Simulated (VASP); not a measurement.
# NbTe in VASP: further runs

NbTe is run at these levels: PBE; tasks: single point.

Everything below comes from runs of VASP 6.6.1. Logs are shortened: lines on timing, memory, paths and dates and some standing lists are left out, and cuts for length are marked.

## 1. The cell of the first run

Symmetry: Imm2, No. 44, orthorhombic system. The conventional cell has a = 4.504 Å, b = 4.504 Å, c = 6.369 Å, α = 90.00°, β = 90.00°, γ = 90.00°. Within 3.6 Å of Nb (site symmetry mm2) lie 4 Te at 2.73 to 2.79 Å. Within 3.6 Å of Te (site symmetry mm2) lie 4 Nb at 2.73 to 2.79 Å.

## 2. Single point, PBE, collinear spin (atom 2 (Te) moved 0.05 Å along z)

Contents of INCAR:

```
ALGO = Normal ; EDIFF = 1E-7
ENCUT = 520 ; GGA = PE
ISIF = 2 ; ISMEAR = 0
ISPIN = 2 ; LASPH = True
LCHARG = True ; LELF = True
LMAXMIX = 4 ; LORBIT = 11
LREAL = False ; LVHAR = True
LWAVE = False ; MAGMOM = 1.66 0
NBANDS = 20 ; NELM = 150
PREC = Accurate ; SIGMA = 0.05
```

Contents of KPOINTS:

```
k-points
0
Gamma
  10 10 10
```

Contents of POSCAR:

```
NbTe
1.0
    0.0000000000      3.1846619175      3.1846619175
    3.1846619175      0.0000000000      3.1846619175
    3.1846619175      3.1846619175      0.0000000000
Nb Te
1 1
Direct
    0.0000000000      0.0000000000      0.0000000000
    0.2578501268      0.2578501268      0.2421498732
```

Potentials or basis: VASP PAW PBE potentials, release 64 (Nb_sv, Te).

Command:

```
$ cat potpaw_PBE.64/Nb_sv/POTCAR potpaw_PBE.64/Te/POTCAR > POTCAR
$ mpirun -np 1 vasp_std > vasp.out
```

OUTCAR:

```text
EDIFF = 1E-7
   ENCUT = 520
   GGA = PE
   ISIF = 2
   ISMEAR = 0
   ISPIN = 2
   LASPH = True
   LORBIT = 11
   LREAL = False
   NELM = 150
   PREC = Accurate

 ion  position               nearest neighbor table
   1  0.000  0.000  0.000-   2 2.73   2 2.73   2 2.79   2 2.79
   2  0.258  0.258  0.242-   1 2.73   1 2.73   1 2.79   1 2.79

  LATTYP: Found a face centered cubic cell.
 ALAT       =     6.3693238350

  Lattice vectors:

 A1 = (   0.0000000000,   3.1846619175,   3.1846619175)
 A2 = (   3.1846619175,   0.0000000000,   3.1846619175)
 A3 = (   3.1846619175,   3.1846619175,   0.0000000000)

Analysis of symmetry for initial positions (statically):
=====================================================================
 Subroutine PRICEL returns:
 Original cell was already a primitive cell.

 Routine SETGRP: Setting up the symmetry group for a
 face centered cubic supercell.

 Subroutine GETGRP returns: Found  4 space group operations
 (whereof  4 operations were pure point group operations)
 out of a pool of 48 trial point group operations.

The static configuration has the point symmetry C_2v.

Analysis of symmetry for dynamics (positions and initial velocities):
=====================================================================
 Subroutine PRICEL returns:
 Original cell was already a primitive cell.

 Routine SETGRP: Setting up the symmetry group for a
 face centered cubic supercell.

 Subroutine GETGRP returns: Found  4 space group operations
 (whereof  4 operations were pure point group operations)
 out of a pool of 48 trial point group operations.

The dynamic configuration has the point symmetry C_2v.

Analysis of structural, dynamic, and magnetic symmetry:
=====================================================================
 Subroutine PRICEL returns:
 Original cell was already a primitive cell.

 Routine SETGRP: Setting up the symmetry group for a
 face centered cubic supercell.

 Subroutine GETGRP returns: Found  4 space group operations
 (whereof  4 operations were pure point group operations)
 out of a pool of 48 trial point group operations.

The overall configuration has the point symmetry C_2v.

 Subroutine INISYM returns: Found  4 space group operations
 (whereof  4 operations are pure point group operations),
 and found     1 'primitive' translations

----------------------------------------------------------------------------------------

                                     Primitive cell

  volume of cell :      64.5981

  direct lattice vectors                    reciprocal lattice vectors
     0.000000000  3.184661918  3.184661918    -0.157002537  0.157002537  0.157002537
     3.184661918  0.000000000  3.184661918     0.157002537 -0.157002537  0.157002537
     3.184661918  3.184661918  0.000000000     0.157002537  0.157002537 -0.157002537

  length of vectors
     4.503792075  4.503792075  4.503792075     0.271936371  0.271936371  0.271936371

  position of ions in fractional coordinates (direct lattice)
     0.000000000  0.000000000  0.000000000
     0.257850127  0.257850127  0.242149873

  ion indices of the primitive-cell ions
   primitive index   ion index
                 1           1
                 2           2

----------------------------------------------------------------------------------------

 KPOINTS: k-points

Automatic generation of k-mesh.
 Grid dimensions read from file:
 generate k-points for:   10   10   10

 Generating k-lattice:

  Cartesian coordinates                     Fractional coordinates (reciprocal lattice)
    -0.015700254  0.015700254  0.015700254     0.100000000  0.000000000  0.000000000
     0.015700254 -0.015700254  0.015700254     0.000000000  0.100000000  0.000000000
     0.015700254  0.015700254 -0.015700254     0.000000000  0.000000000  0.100000000

  Length of vectors
     0.027193637  0.027193637  0.027193637

  Shift w.r.t. Gamma in fractional coordinates (k-lattice)
     0.000000000  0.000000000  0.000000000

 Subroutine IBZKPT returns following result:
 ===========================================

 Found    171 irreducible k-points:

 Following reciprocal coordinates:
            Coordinates               Weight
  0.000000  0.000000  0.000000      1.000000
  0.100000  0.000000  0.000000      4.000000
  0.000000  0.000000  0.100000      4.000000
  0.200000  0.000000  0.000000      4.000000
  0.000000  0.000000  0.200000      4.000000
  0.300000  0.000000  0.000000      4.000000
[... 16 lines left out ...]
  0.000000  0.400000  0.100000      8.000000
  0.100000  0.000000  0.400000      8.000000
 [... further k-points ...]
   k-points           NKPTS =    171   k-points in BZ     NKDIM =    171   number of bands    NBANDS=     20
   number of dos      NEDOS =    301   number of ions     NIONS =      2
   total plane-waves  NPLWV =  46656
   dimension x,y,z NGX =    36 NGY =   36 NGZ =   36
   dimension x,y,z NGXF=    72 NGYF=   72 NGZF=   72
   ions per type =               1   1
   NGX,Y,Z   is equivalent  to a cutoff of  13.29, 13.29, 13.29 a.u.
   NGXF,Y,Z  is equivalent  to a cutoff of  26.58, 26.58, 26.58 a.u.
 SYSTEM =  unknown system
   PREC   = accura    normal or accurate (medium, high low for compatibility)
   ISTART =      0    job   : 0-new  1-cont  2-samecut
   ICHARG =      2    charge: 1-file 2-atom 10-const
   ISPIN  =      2    spin polarized calculation?
   LNONCOLLINEAR =      F non collinear calculations
   LSORBIT =      F    spin-orbit coupling
   LASPH  =      T    aspherical Exc in radial PAW
   ENCUT  =  520.0 eV  38.22 Ry    6.18 a.u.   8.37  8.37  8.37*2*pi/ulx,y,z
   NELM   =    150;   NELMIN=  2; NELMDL= -5     # of ELM steps
   EDIFF  = 0.1E-06   stopping-criterion for ELM
   LREAL  =      F    real-space projection
   EDIFFG = 0.1E-05   stopping-criterion for IOM
   NSW    =      0    number of steps for IOM
   IBRION =     -1    ionic relax: 0-MD 1-quasi-New 2-CG
   NFREE  =      0    steps in history (QN), initial steepest desc. (CG)
   ISIF   =      2    stress and relaxation
   ISYM   =      2    0-nonsym 1-usesym 2-fastsym
   POTIM  = 0.5000    time-step for ionic-motion
   TEBEG  =    0.0;   TEEND  =   0.0 temperature during run
   PSTRESS=    0.0 pullay stress
   NELECT =      19.0000    total number of electrons
   NUPDOWN=      -1.0000    fix difference up-down
   EMIN   =  10.00;   EMAX   =-10.00  energy-range for DOS
   EFERMI =   0.00;   METHOD = LEGACY
   ISMEAR =     0;   SIGMA  =   0.05  broadening in eV -4-tet -1-fermi 0-gaus
   EFERMI_NEDOS =   21; number of points for ismear=-14 and -15
   IALGO  =     38    algorithm
   IMIX   =      4    mixing-type and parameters
     AMIX     =   0.40;   BMIX     =  1.00
     AMIX_MAG =   1.60;   BMIX_MAG =  1.00
  volume/ion in A,a.u.               =      32.30       217.96
  Fermi-wavevector in a.u.,A,eV,Ry     =   1.088728  2.057397 16.127373  1.185329
  Thomas-Fermi vector in A             =   2.224916
   LORBIT       =     11    0 simple, 1 ext, 2 COOP (PROOUT), +10 PAW based schemes
   GGA     = PE    functional components
   LHFCALC =     F    Hartree Fock is set to
   AEXX    =    0.0000 exact exchange contribution
   IVDW    =     0    specifies the selected vdW correction
   LEPSILON=     F    determine dielectric tensor
   LRPA    =     F    only Hartree local field effects (RPA)
 spin polarized calculation
 Gauss-broadening in eV      SIGMA  =   0.05
  energy-cutoff  :      520.00
  volume of cell :       64.60
 maximum number of plane-waves:      1807
 NGX is ok and might be reduce to    36
   NGX = 17   NGY = 17   NGZ = 17

 number of electron      19.0000001 magnetization       2.2111072

 Free energy of the ion-electron system (eV)
  ---------------------------------------------------
  ext. energy  EPLUGINS =         0.00000000
  ---------------------------------------------------
  free energy    TOTEN  =       -12.28856648 eV

  energy without entropy =      -12.28669911  energy(sigma->0) =      -12.28763280

 E-fermi :   6.0264     XC(G=0):  -9.1441

 val. band max:        6.0185948075   @ k =   0.1000   0.5000   0.3000
 cond. band min:       6.0268623092   @ k =   0.3000   0.1000  -0.2000
 fundamental gap:      0.0082675017
 Fermi energy:         6.0264337904

 spin component 1

 k-point     1 :       0.0000    0.0000    0.0000
  band No.  band energies     occupation
      1     -49.6025      1.00000
      2     -25.7846      1.00000
      3     -25.7815      1.00000
      4     -25.7791      1.00000
      5      -6.2686      1.00000
      6       2.1299      1.00000
[... 12 lines left out ...]
     19      15.9093      0.00000
     20      15.9187      0.00000

 k-point     2 :       0.1000    0.0000    0.0000
  band No.  band energies     occupation
      1     -49.6023      1.00000
      2     -25.7867      1.00000
      3     -25.7823      1.00000
      4     -25.7794      1.00000
      5      -6.2166      1.00000
      6       2.0087      1.00000
[... 498 lines left out ...]
 k-point    24 :       0.1000    0.0000    0.4000
  band No.  band energies     occupation
      1     -49.6015      1.00000
      2     -25.8005      1.00000
      3     -25.7887      1.00000
      4     -25.7845      1.00000
      5      -5.7738      1.00000
      6       1.3511      1.00000
[... 12 lines left out ...]
     19      15.9929      0.00000
     20      16.3702      0.00000

 [... further k-points ...]

 spin component 2

 k-point     1 :       0.0000    0.0000    0.0000
  band No.  band energies     occupation
      1     -48.5528      1.00000
      2     -24.5972      1.00000
      3     -24.5750      1.00000
      4     -24.5540      1.00000
      5      -6.1839      1.00000
      6       2.5464      1.00000
[... 12 lines left out ...]
     19      16.3472      0.00000
     20      16.3540      0.00000

 k-point     2 :       0.1000    0.0000    0.0000
  band No.  band energies     occupation
      1     -48.5527      1.00000
      2     -24.5992      1.00000
      3     -24.5761      1.00000
      4     -24.5544      1.00000
      5      -6.1358      1.00000
      6       2.4186      1.00000
[... 498 lines left out ...]
 k-point    24 :       0.1000    0.0000    0.4000
  band No.  band energies     occupation
      1     -48.5518      1.00000
      2     -24.6025      1.00000
      3     -24.5878      1.00000
      4     -24.5666      1.00000
      5      -5.7289      1.00000
      6       1.7051      1.00000
[... 12 lines left out ...]
     19      16.6149      0.00000
     20      16.8602      0.00000

 [... further k-points ...]
[... 5 lines left out ...]
  --------------------------------------------------------------------------------------
  -------------------------------------------------------------------------------------
  Total       -0.0023006     -0.0023006     -0.0373120     -0.5779637      0.0000000      0.0000000
  in kB       -0.0570595     -0.0570595     -0.9254196    -14.3347845      0.0000000      0.0000000
  external PRESSURE =      -0.3465129 kB  Pullay stress =       0.0000000 kB

 VOLUME and BASIS-vectors are now :
 -----------------------------------------------------------------------------
  energy-cutoff  :      520.00
  volume of cell :       64.60
      direct lattice vectors                 reciprocal lattice vectors
     0.000000000  3.184661918  3.184661918    -0.157002537  0.157002537  0.157002537
     3.184661918  0.000000000  3.184661918     0.157002537 -0.157002537  0.157002537
     3.184661918  3.184661918  0.000000000     0.157002537  0.157002537 -0.157002537

 POSITION                                       TOTAL-FORCE (eV/Angst)
 -----------------------------------------------------------------------------------
      0.00000      0.00000      0.00000         0.000000      0.000000      0.418484
      1.59233      1.59233      1.64233         0.000000      0.000000     -0.418484
 -----------------------------------------------------------------------------------
    total drift:                                0.000000      0.000000     -0.000024

  FREE ENERGIE OF THE ION-ELECTRON SYSTEM (eV)
  ---------------------------------------------------
  free  energy   TOTEN  =       -12.2885664789 eV

  energy  without entropy=      -12.2866991142  energy(sigma->0) =      -12.28763280

 total charge

# of ion       s       p       d       tot
------------------------------------------
    1        2.142   5.947   2.585  10.674
    2        1.332   2.094   0.074   3.500
--------------------------------------------------
tot          3.474   8.041   2.658  14.174

 magnetization (x)

# of ion       s       p       d       tot
------------------------------------------
    1        0.031   0.012   1.551   1.594
    2       -0.013  -0.083   0.043  -0.053
--------------------------------------------------
tot          0.018  -0.072   1.594   1.540
```

Run time: 14 min. Hardware: 1 thread of Intel Xeon 8259CL, shared host; peak memory 0.5 GiB.

What came out:

```yaml
Free_energy: -12.2886 eV
Pressure: 0.0 GPa
Largest_force: 0.418 eV/Å
Net_moment: 2.21 μB per cell
Site_moments: Nb +1.59; Te -0.05 μB
Valence_electrons_inside_the_program's_atomic_spheres: Nb 10.67; Te 3.50
```

Forces on the atoms (eV/Å):
```
Nb   0.000  0.000  0.418
Te   0.000  0.000 -0.418
```

Caveat: the cell differs from its parent crystal (atom 2 (Te) moved 0.05 Å along z); spin-orbit coupling is left out, which moves the levels of the heavy elements.

## 3. Single point, PBE

Contents of INCAR:

```
SYSTEM = NbTe
PREC = Accurate
ENCUT = 520
EDIFF = 1E-6
ISMEAR = 0
SIGMA = 0.05
LREAL = .False.
LASPH = .True.
NELM = 100
ALGO = Normal
ISIF = 2
LWAVE = .False.
LCHARG = .False.
GGA = PE
NBANDS = 16
```

Contents of KPOINTS:

```
regular mesh
0
Gamma
  10 10 10
  0 0 0
```

POSCAR: that of step 2 with these lines changed.

```diff
@@ -9,2 +9,2 @@
     0.0000000000      0.0000000000      0.0000000000
-    0.2578501268      0.2578501268      0.2421498732
+    0.2500000000      0.2500000000      0.2500000000
```

Potentials or basis: VASP PAW PBE potentials, release 64 (Nb_sv, Te).

Command:

```
$ cat potpaw_PBE.64/Nb_sv/POTCAR potpaw_PBE.64/Te/POTCAR > POTCAR
$ mpirun -np 1 vasp_std > vasp.out
```

Run time: 24 s. Hardware: 1 thread of Intel Xeon 6975P-C (Granite Rapids), shared host; peak memory 0.23 GiB.

The run converged. Its results:

* Free energy: -12.0200 eV
* Pressure: -2.8 GPa
* Band gap on the k mesh: zero (an odd number of electrons rules out a gap without spin polarisation)

Levels at points of the mesh, in eV from the Fermi level:
| k point | band 5 | band 6 | band 7 | band 8 | band 9 | band 10 | band 11 | band 12 | band 13 | band 14 |
| --- | --- | --- | --- | --- | --- | --- | --- | --- | --- | --- |
| (0.00, 0.00, 0.00) | -12.28 | -3.69 | -3.69 | -3.69 | -0.11 | -0.11 | 1.33 | 3.78 | 3.78 | 3.78 |
| (0.50, 0.00, 0.00) | -11.73 | -4.68 | -3.43 | -3.43 | 0.10 | 0.10 | 0.14 | 2.00 | 2.00 | 3.17 |
| (0.50, 0.50, 0.00) | -11.54 | -4.93 | -3.06 | -3.06 | -0.90 | 0.08 | 0.40 | 0.77 | 0.77 | 4.83 |

Caveat: spin-orbit coupling is left out, which moves the levels of the heavy elements; an odd number of electrons without spin polarisation forces a metal; a magnetic or distorted state may lie lower.

## 4. Single point, PBE, collinear spin (30.52 Å³/atom)

This run uses another cell than the first one, of 30.52 Å³/atom.

Contents of INCAR:

```
PREC = Accurate
ENCUT = 520
EDIFF = 1E-6
ISMEAR = 0
SIGMA = 0.05
LREAL = F
LASPH = T
NELM = 150
ALGO = Normal
ISIF = 2
LWAVE = F
LCHARG = F
ISPIN = 2
MAGMOM = 1.57 0
LORBIT = 11
LMAXMIX = 4
GGA = PE
NBANDS = 20
```

Contents of KPOINTS:

```
Automatic mesh
0
Gamma
  10 10 10
```

Contents of POSCAR:

```
NbTe
1.0
    0.0000000000      3.1251720923      3.1251720923
    3.1251720923      0.0000000000      3.1251720923
    3.1251720923      3.1251720923      0.0000000000
Nb Te
1 1
Direct
    0.0000000000      0.0000000000      0.0000000000
    0.2500000000      0.2500000000      0.2500000000
```

Command:

```
$ cat potpaw_PBE.64/Nb_sv/POTCAR potpaw_PBE.64/Te/POTCAR > POTCAR
$ mpirun -np 1 vasp_std > vasp.out
```

It took 62 s on 1 thread of Intel Xeon 6975P-C (Granite Rapids), shared host; peak memory 0.29 GiB.

Results (log left out):

```yaml
Free_energy: -12.2619 eV
Pressure: 3.5 GPa
Net_moment: 2.07 μB per cell
Site_moments: Nb +1.51; Te -0.04 μB
Valence_electrons_inside_the_program's_atomic_spheres: Nb 10.72; Te 3.54
```

Levels at points of the mesh, in eV from the Fermi level:
Spin up:
```tsv
k point	band 8	band 9	band 10	band 11	band 12	band 13
(0.00, 0.00, 0.00)	-3.93	-0.71	-0.71	1.39	3.97	3.97
(0.50, 0.00, 0.00)	-3.67	-0.44	-0.44	-0.12	1.96	1.96
(0.50, 0.50, 0.00)	-3.15	-1.22	-0.37	-0.21	0.56	0.56
```
Spin down:
| k point | band 5 | band 6 | band 7 | band 8 | band 9 | band 10 | band 11 | band 12 |
| --- | --- | --- | --- | --- | --- | --- | --- | --- |
| (0.00, 0.00, 0.00) | -12.34 | -3.52 | -3.52 | -3.52 | 0.91 | 0.91 | 1.81 | 4.50 |
| (0.50, 0.00, 0.00) | -11.73 | -4.60 | -3.23 | -3.23 | 0.77 | 1.09 | 1.09 | 2.63 |
| (0.50, 0.50, 0.00) | -11.53 | -4.80 | -2.88 | -2.88 | -0.56 | 1.00 | 1.43 | 1.43 |

Caveat: the cell stands under pressure; spin-orbit coupling is left out, which moves the levels of the heavy elements.

## 5. Overview

| spin | cell | gap on the mesh (eV) | pressure (GPa) | moment (μB) |
| --- | --- | --- | --- | --- |
| collinear | a = 4.504 Å, angles 60.0°, 2 atoms, atomic positions A | none | 0.0 | 2.21 |
| off | a = 4.504 Å, angles 60.0°, 2 atoms, atomic positions B | none | -2.8 | - |
| collinear | a = 4.420 Å, angles 60.0°, 2 atoms, atomic positions B | none | 3.5 | 2.07 |

Alike in all rows: task single point; level PBE; potentials or basis VASP PAW PBE potentials, release 64 (Nb_sv, Te); k mesh 10 × 10 × 10; cutoff (eV) 520; smearing gaussian 0.05 eV.

Caveats: spin-orbit coupling is left out, which moves the levels of the heavy elements; an odd number of electrons without spin polarisation forces a metal (at least some runs); a magnetic or distorted state may lie lower (at least some runs); the cell stands under pressure (at least some runs).

Absolute energies hang on the potentials; compare differences alone.

The gap in the log of VASP goes by the Fermi energy; the results here count the filled bands.